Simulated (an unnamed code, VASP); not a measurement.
One calculation of VI, two programs

```
I V
1.0
     3.30482    0.05443    0.09712
    -1.60528    2.86102   -0.05160
     0.15859   -0.00574    5.54614
I V
1 1
Direct
  0.54966 0.90427 0.57995
  0.76723 0.66495 0.22934
```

Alike in both runs: task single point; functional PBE; k mesh 3 × 3 × 1; occupations fermi-dirac, width 0.15 eV; collinear spin.

|  | VASP | unnamed code |
| --- | --- | --- |
| version | VASP 6.6.1 | unnamed-code development build |
| potentials or method | VASP PAW PBE potentials, release 64 (I, V_sv), cutoff 500 eV | all-electron full-potential LAPW, scalar-relativistic |

The unnamed code gave:

```
pressure (GPa)                                                : 14.6
traceless stress, the component that is largest in VASP (GPa) : -14.15
rms of the force components (eV/Å)                            : 2.437
net moment per atom (μB)                                      : 1.27
size of the moment on the site where the two differ most (μB) : 2.02
```

Problem. Which values does VASP return?

Solution. Pressure (GPa): 14.6; traceless stress, the component that is largest in VASP (GPa): -14.12; rms of the force components (eV/Å): 2.432; net moment per atom (μB): 1.27; size of the moment on the site where the two differ most (μB): 2.21.

Site moments also hang on the region over which each program counts them. Atom by atom the forces differ by 0.005 eV/Å (rms over components). The unnamed code ran all-electron here, and VASP with PAW potentials.

The k mesh is coarse, so the values compare programs but aren't converged. Spin-orbit coupling is off throughout.
